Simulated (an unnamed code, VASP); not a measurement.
**Cd in VASP and in the unnamed code**

```xyz
2
Lattice="2.8819 0.0000 0.0000 -1.4409 2.4958 0.0000 0.0000 0.0000 5.6384" Properties=species:S:1:pos:R:3 pbc="T T T"
Cd    0.0000    1.6638    1.4096
Cd    1.4409    0.8319    4.2288
```

Alike in both runs: task single point; functional LDA; k mesh 13 × 13 × 6; occupations fermi-dirac, width 0.01 eV; no spin polarisation.

|  | VASP | unnamed code |
| --- | --- | --- |
| version | VASP 6.6.1 | unnamed code |
| potentials or method | VASP PAW LDA potentials, release 64 (Cd), cutoff 520 eV | plane waves (420 eV) with PAW, scalar-relativistic |
| valence electrons in the cell | 24 | 40 |

```tsv
	VASP	unnamed code	unnamed code less VASP
pressure (GPa)	0.8	0.0	-0.71
traceless stress, the component that is largest in VASP (GPa)	-2.47	-2.11	+0.359
```

LDA's correlation is that of Perdew and Zunger in VASP and of Perdew and Wang (1992) in the unnamed code. VASP's potentials hold 24 valence electrons a cell and the unnamed code's 40, so a difference there can come from the potentials and not from the codes.

How long it took:

|  | VASP | unnamed code |
| --- | --- | --- |
| wall time | not given | 2 s |
| run on | 1 core | 2 threads |
| processor | Intel Xeon Platinum 8259CL (Skylake/Cascade Lake) | Intel Xeon Platinum 8375C (Ice Lake) |
| launch command | `mpirun -np 1 vasp_std > vasp.out` | `dft run input.yaml --threads 2 --pin off --max-ram 5120MiB --backend cpu --events-out ev --progress --plain --runs-dir out` |

Each run was timed once on a host shared with other jobs, which can slow it. A run may also have computed things that aren't shown. The unnamed code was a development build. These times show the scale of the cost.
